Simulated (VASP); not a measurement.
# Te (Fd-3m) in VASP: a series of runs

Te is run at these levels: PBEsol; tasks: single point.

Everything below comes from runs of VASP 6.6.1. Logs are shortened: lines on timing, memory, paths and dates and some standing lists are left out, and cuts for length are marked.

### Step 1. The cell of the first run

Symmetry: Fd-3m, No. 227, cubic system. Conventional cell: a = 5.327 Å, b = 5.327 Å, c = 5.327 Å, α = 90.00°, β = 90.00°, γ = 90.00°. Within 3.0 Å of Te (site symmetry -43m) lie 4 Te at 2.31 Å.

This isn't the form of Te at room conditions, which is trigonal, of chains.

### Step 2. Single point, PBEsol, collinear spin, zero start

The input, INCAR:

```
PREC = Accurate
ENCUT = 500
EDIFF = 1E-6
ISMEAR = -5
SIGMA = 0.1
LREAL = False
LASPH = True
NELM = 200
ALGO = Normal
ISIF = 2
LWAVE = False
LCHARG = False
ISPIN = 2
MAGMOM = 0 0
LORBIT = 11
GGA = PS
NBANDS = 17
GGA_COMPAT = False
```

The input, KPOINTS:

```
Automatic mesh
0
Gamma
  10 10 10
```

The input, POSCAR:

```
Te
1.0
    0.0000000000      2.6635059614      2.6635059614
    2.6635059614      0.0000000000      2.6635059614
    2.6635059614      2.6635059614      0.0000000000
Te
2
Direct
   -0.1250000000     -0.1250000000     -0.1250000000
    0.1250000000      0.1250000000      0.1250000000
```

Potentials or basis: VASP PAW PBE potentials, release 64 (Te).

Started as:

```
$ cat potpaw_PBE.64/Te/POTCAR > POTCAR
$ mpirun -np 1 vasp_std > vasp.out
```

OUTCAR:

```text
PREC = Accurate
   ENCUT = 500
   EDIFF = 1E-6
   ISMEAR = -5
   LREAL = False
   LASPH = True
   NELM = 200
   ISIF = 2
   ISPIN = 2
   LORBIT = 11
   GGA = PS

 ion  position               nearest neighbor table
   1  0.875  0.875  0.875-   2 2.31   2 2.31   2 2.31   2 2.31
   2  0.125  0.125  0.125-   1 2.31   1 2.31   1 2.31   1 2.31

  LATTYP: Found a face centered cubic cell.
 ALAT       =     5.3270119228

  Lattice vectors:

 A1 = (   0.0000000000,   2.6635059614,   2.6635059614)
 A2 = (   2.6635059614,   0.0000000000,   2.6635059614)
 A3 = (   2.6635059614,   2.6635059614,   0.0000000000)

Analysis of symmetry for initial positions (statically):
=====================================================================
 Subroutine PRICEL returns:
 Original cell was already a primitive cell.

 Routine SETGRP: Setting up the symmetry group for a
 face centered cubic supercell.

 Subroutine GETGRP returns: Found 48 space group operations
 (whereof 12 operations were pure point group operations)
 out of a pool of 48 trial point group operations.

The static configuration has the point symmetry D_3d.
 The point group associated with its full space group is O_h .

Analysis of symmetry for dynamics (positions and initial velocities):
=====================================================================
 Subroutine PRICEL returns:
 Original cell was already a primitive cell.

 Routine SETGRP: Setting up the symmetry group for a
 face centered cubic supercell.

 Subroutine GETGRP returns: Found 48 space group operations
 (whereof 12 operations were pure point group operations)
 out of a pool of 48 trial point group operations.

The dynamic configuration has the point symmetry D_3d.
 The point group associated with its full space group is O_h .

Analysis of structural, dynamic, and magnetic symmetry:
=====================================================================
 Subroutine PRICEL returns:
 Original cell was already a primitive cell.

 Routine SETGRP: Setting up the symmetry group for a
 face centered cubic supercell.

 Subroutine GETGRP returns: Found 48 space group operations
 (whereof 12 operations were pure point group operations)
 out of a pool of 48 trial point group operations.

The overall configuration has the point symmetry D_3d.
 The point group associated with its full space group is O_h .

 Subroutine INISYM returns: Found 48 space group operations
 (whereof 12 operations are pure point group operations),
 and found     1 'primitive' translations

----------------------------------------------------------------------------------------

                                     Primitive cell

  volume of cell :      37.7912

  direct lattice vectors                    reciprocal lattice vectors
     0.000000000  2.663505961  2.663505961    -0.187722501  0.187722501  0.187722501
     2.663505961  0.000000000  2.663505961     0.187722501 -0.187722501  0.187722501
     2.663505961  2.663505961  0.000000000     0.187722501  0.187722501 -0.187722501

  length of vectors
     3.766766254  3.766766254  3.766766254     0.325144909  0.325144909  0.325144909

  position of ions in fractional coordinates (direct lattice)
     0.875000000  0.875000000  0.875000000
     0.125000000  0.125000000  0.125000000

  ion indices of the primitive-cell ions
   primitive index   ion index
                 1           1
                 2           2

----------------------------------------------------------------------------------------

 KPOINTS: Automatic mesh

Automatic generation of k-mesh.
 Grid dimensions read from file:
 generate k-points for:   10   10   10

 Generating k-lattice:

  Cartesian coordinates                     Fractional coordinates (reciprocal lattice)
    -0.018772250  0.018772250  0.018772250     0.100000000  0.000000000  0.000000000
     0.018772250 -0.018772250  0.018772250     0.000000000  0.100000000  0.000000000
     0.018772250  0.018772250 -0.018772250     0.000000000  0.000000000  0.100000000

  Length of vectors
     0.032514491  0.032514491  0.032514491

  Shift w.r.t. Gamma in fractional coordinates (k-lattice)
     0.000000000  0.000000000  0.000000000

 TETIRR: Found    148 inequivalent tetrahedra from     6000

 Subroutine IBZKPT returns following result:
 ===========================================

 Found     47 irreducible k-points:

 Following reciprocal coordinates:
            Coordinates               Weight
  0.000000  0.000000  0.000000      1.000000
  0.100000  0.000000  0.000000      8.000000
  0.200000  0.000000  0.000000      8.000000
  0.300000  0.000000  0.000000      8.000000
  0.400000  0.000000  0.000000      8.000000
  0.500000  0.000000  0.000000      4.000000
[... 16 lines left out ...]
  0.300000  0.300000  0.000000      6.000000
  0.400000  0.300000  0.000000     24.000000
 [... further k-points ...]
   k-points           NKPTS =     47   k-points in BZ     NKDIM =     47   number of bands    NBANDS=     17
   number of dos      NEDOS =    301   number of ions     NIONS =      2
   total plane-waves  NPLWV =  21952
   dimension x,y,z NGX =    28 NGY =   28 NGZ =   28
   dimension x,y,z NGXF=    56 NGYF=   56 NGZF=   56
   ions per type =               2
   NGX,Y,Z   is equivalent  to a cutoff of  12.36, 12.36, 12.36 a.u.
   NGXF,Y,Z  is equivalent  to a cutoff of  24.72, 24.72, 24.72 a.u.
 SYSTEM =  unknown system
   PREC   = accura    normal or accurate (medium, high low for compatibility)
   ISTART =      0    job   : 0-new  1-cont  2-samecut
   ICHARG =      2    charge: 1-file 2-atom 10-const
   ISPIN  =      2    spin polarized calculation?
   LNONCOLLINEAR =      F non collinear calculations
   LSORBIT =      F    spin-orbit coupling
   LASPH  =      T    aspherical Exc in radial PAW
   ENCUT  =  500.0 eV  36.75 Ry    6.06 a.u.   6.87  6.87  6.87*2*pi/ulx,y,z
   NELM   =    200;   NELMIN=  2; NELMDL= -5     # of ELM steps
   EDIFF  = 0.1E-05   stopping-criterion for ELM
   LREAL  =      F    real-space projection
   EDIFFG = 0.1E-04   stopping-criterion for IOM
   NSW    =      0    number of steps for IOM
   IBRION =     -1    ionic relax: 0-MD 1-quasi-New 2-CG
   NFREE  =      0    steps in history (QN), initial steepest desc. (CG)
   ISIF   =      2    stress and relaxation
   ISYM   =      2    0-nonsym 1-usesym 2-fastsym
   POTIM  = 0.5000    time-step for ionic-motion
   TEBEG  =    0.0;   TEEND  =   0.0 temperature during run
   PSTRESS=    0.0 pullay stress
   NELECT =      12.0000    total number of electrons
   NUPDOWN=      -1.0000    fix difference up-down
   EMIN   =  10.00;   EMAX   =-10.00  energy-range for DOS
   EFERMI =   0.00;   METHOD = LEGACY
   ISMEAR =    -5;   SIGMA  =   0.10  broadening in eV -4-tet -1-fermi 0-gaus
   EFERMI_NEDOS =   21; number of points for ismear=-14 and -15
   IALGO  =     38    algorithm
   IMIX   =      4    mixing-type and parameters
     AMIX     =   0.40;   BMIX     =  1.00
     AMIX_MAG =   1.60;   BMIX_MAG =  1.00
  volume/ion in A,a.u.               =      18.90       127.51
  Fermi-wavevector in a.u.,A,eV,Ry     =   1.116876  2.110589 16.972067  1.247412
  Thomas-Fermi vector in A             =   2.253494
   LORBIT       =     11    0 simple, 1 ext, 2 COOP (PROOUT), +10 PAW based schemes
   GGA     = PS    functional components
   LHFCALC =     F    Hartree Fock is set to
   AEXX    =    0.0000 exact exchange contribution
   IVDW    =     0    specifies the selected vdW correction
   LEPSILON=     F    determine dielectric tensor
   LRPA    =     F    only Hartree local field effects (RPA)
 spin polarized calculation
 Fermi weights with tetrahedron method with Bloechl corrections
  energy-cutoff  :      500.00
  volume of cell :       37.79
 maximum number of plane-waves:       982
   NGX = 13   NGY = 13   NGZ = 13

 number of electron      12.0000001 magnetization       0.0000007

 number of electron      12.0000001 magnetization      -0.0000005

 Free energy of the ion-electron system (eV)
  ---------------------------------------------------
  ext. energy  EPLUGINS =         0.00000000
  ---------------------------------------------------
  free energy    TOTEN  =         5.59775702 eV

  energy without entropy =        5.59775702  energy(sigma->0) =        5.59775702

 E-fermi :  15.2147     XC(G=0): -11.7535

 val. band max:       15.4731301068   @ k =   0.5000   0.2000   0.0000
 cond. band min:      15.2512866907   @ k =   0.5000   0.1000   0.0000
 fundamental gap:     -0.2218434160
 Fermi energy:        15.2146870538

 spin component 1

 k-point     1 :       0.0000    0.0000    0.0000
  band No.  band energies     occupation
      1      -5.6099      1.00000
      2       9.8214      1.00000
      3       9.8214      1.00000
      4       9.8214      1.00000
      5      11.9684      1.00000
      6      13.0980      1.00000
[... 9 lines left out ...]
     16      32.8156      0.00000
     17      32.8156      0.00000

 k-point     2 :       0.1000    0.0000    0.0000
  band No.  band energies     occupation
      1      -5.4587      1.00000
      2       8.0846      1.00000
      3       9.5264      1.00000
      4       9.5264      1.00000
      5      12.3602      1.00000
      6      13.4725      1.00000
[... 9 lines left out ...]
     16      31.7943      0.00000
     17      31.7943      0.00000

 k-point     3 :       0.2000    0.0000    0.0000
  band No.  band energies     occupation
      1      -5.0132      1.00000
      2       5.6539      1.00000
      3       8.9507      1.00000
      4       8.9507      1.00000
      5      12.0168      1.00000
      6      14.1739      1.00000
[... 392 lines left out ...]
 k-point    23 :       0.3000    0.3000    0.0000
  band No.  band energies     occupation
      1      -3.8082      1.00000
      2       3.4774      1.00000
      3       6.7966      1.00000
      4       6.7966      1.00000
      5      11.4238      1.00000
      6      13.3787      1.00000
[... 9 lines left out ...]
     16      27.9408      0.00000
     17      27.9408      0.00000

 k-point    24 :       0.4000    0.3000    0.0000
  band No.  band energies     occupation
      1      -3.0961      1.00000
      2       2.2118      1.00000
      3       6.1188      1.00000
      4       6.5047      1.00000
      5      11.7160      1.00000
      6      13.2068      1.00000
[... 9 lines left out ...]
     16      27.9480      0.00000
     17      28.1514      0.00000

 [... further k-points ...]

 spin component 2

 k-point     1 :       0.0000    0.0000    0.0000
  band No.  band energies     occupation
      1      -5.6099      1.00000
      2       9.8214      1.00000
      3       9.8214      1.00000
      4       9.8214      1.00000
      5      11.9684      1.00000
      6      13.0980      1.00000
[... 9 lines left out ...]
     16      32.8156      0.00000
     17      32.8156      0.00000

 k-point     2 :       0.1000    0.0000    0.0000
  band No.  band energies     occupation
      1      -5.4587      1.00000
      2       8.0846      1.00000
      3       9.5264      1.00000
      4       9.5264      1.00000
      5      12.3602      1.00000
      6      13.4725      1.00000
[... 9 lines left out ...]
     16      31.7943      0.00000
     17      31.7943      0.00000

 k-point     3 :       0.2000    0.0000    0.0000
  band No.  band energies     occupation
      1      -5.0132      1.00000
      2       5.6539      1.00000
      3       8.9507      1.00000
      4       8.9507      1.00000
      5      12.0168      1.00000
      6      14.1739      1.00000
[... 392 lines left out ...]
 k-point    23 :       0.3000    0.3000    0.0000
  band No.  band energies     occupation
      1      -3.8082      1.00000
      2       3.4774      1.00000
      3       6.7966      1.00000
      4       6.7966      1.00000
      5      11.4238      1.00000
      6      13.3787      1.00000
[... 9 lines left out ...]
     16      27.9408      0.00000
     17      27.9408      0.00000

 k-point    24 :       0.4000    0.3000    0.0000
  band No.  band energies     occupation
      1      -3.0961      1.00000
      2       2.2118      1.00000
      3       6.1188      1.00000
      4       6.5047      1.00000
      5      11.7160      1.00000
      6      13.2068      1.00000
[... 9 lines left out ...]
     16      27.9480      0.00000
     17      28.1514      0.00000

 [... further k-points ...]

------------------------ aborting loop because EDIFF is reached ----------------------------------------

  FORCE on cell =-STRESS in cart. coord.  units (eV):
  Direction    XX          YY          ZZ          XY          YZ          ZX
  --------------------------------------------------------------------------------------
  -------------------------------------------------------------------------------------
  Total       37.2367667     37.2367667     37.2367667      0.0000000      0.0000000      0.0000000
  in kB     1578.6706371   1578.6706371   1578.6706371      0.0000000      0.0000000      0.0000000
  external PRESSURE =    1578.6706371 kB  Pullay stress =       0.0000000 kB

 VOLUME and BASIS-vectors are now :
 -----------------------------------------------------------------------------
  energy-cutoff  :      500.00
  volume of cell :       37.79
      direct lattice vectors                 reciprocal lattice vectors
     0.000000000  2.663505961  2.663505961    -0.187722501  0.187722501  0.187722501
     2.663505961  0.000000000  2.663505961     0.187722501 -0.187722501  0.187722501
     2.663505961  2.663505961  0.000000000     0.187722501  0.187722501 -0.187722501

 POSITION                                       TOTAL-FORCE (eV/Angst)
 -----------------------------------------------------------------------------------
      4.66114      4.66114      4.66114         0.000000     -0.000000      0.000000
      0.66588      0.66588      0.66588        -0.000000      0.000000     -0.000000
 -----------------------------------------------------------------------------------
    total drift:                               -0.000000     -0.000000     -0.000000

  FREE ENERGIE OF THE ION-ELECTRON SYSTEM (eV)
  ---------------------------------------------------
  free  energy   TOTEN  =         5.5977570231 eV

  energy  without entropy=        5.5977570231  energy(sigma->0) =        5.59775702

 total charge

# of ion       s       p       d       tot
------------------------------------------
    1        1.493   2.246   0.386   4.125
    2        1.493   2.246   0.386   4.125
--------------------------------------------------
tot          2.986   4.493   0.771   8.250

 magnetization (x)

# of ion       s       p       d       tot
------------------------------------------
    1       -0.000   0.000   0.000   0.000
    2       -0.000   0.000   0.000   0.000
--------------------------------------------------
tot         -0.000   0.000   0.000   0.000
```

Run time: 36 s. Hardware: 1 thread of Intel Xeon (Emerald Rapids), shared host; peak memory 0.19 GiB.

Results:

* Free energy: 5.5978 eV
* Pressure: 157.9 GPa
* Band gap on the k mesh: zero (filled and empty bands overlap)
* Net moment: 0.00 μB per cell
* Valence electrons inside the program's atomic spheres: Te 4.12

Levels at points of the mesh, in eV from the Fermi level:
Spin up:
```csv
k point,band 3,band 4,band 5,band 6,band 7,band 8,band 9,band 10
"(0.00, 0.00, 0.00)",-5.39,-5.39,-3.25,-2.12,-2.12,-2.12,2.63,5.73
"(0.50, 0.00, 0.00)",-7.25,-7.25,-3.88,-0.51,-0.51,2.89,7.07,7.07
"(0.50, 0.50, 0.00)",-9.28,-9.28,-3.65,-3.65,6.57,6.57,8.83,8.83
```
Spin down:
| k point | band 2 | band 3 | band 4 | band 5 | band 6 | band 7 | band 8 | band 9 | band 10 | band 11 |
| --- | --- | --- | --- | --- | --- | --- | --- | --- | --- | --- |
| (0.00, 0.00, 0.00) | -5.39 | -5.39 | -5.39 | -3.25 | -2.12 | -2.12 | -2.12 | 2.63 | 5.73 | 5.73 |
| (0.50, 0.00, 0.00) | -14.33 | -7.25 | -7.25 | -3.88 | -0.51 | -0.51 | 2.89 | 7.07 | 7.07 | 7.54 |
| (0.50, 0.50, 0.00) | -15.95 | -9.28 | -9.28 | -3.65 | -3.65 | 6.57 | 6.57 | 8.83 | 8.83 | 9.08 |

Caveat: the cell stands under pressure; the PAW data sets were made with another functional, which shifts forces and pressure a little; spin-orbit coupling is left out, which moves the levels of the heavy elements; tetrahedron occupations give inexact forces and stress in metals.

(Part 1 of 2 ends here.)

The gap in the log of VASP goes by the Fermi energy; the results here count the filled bands.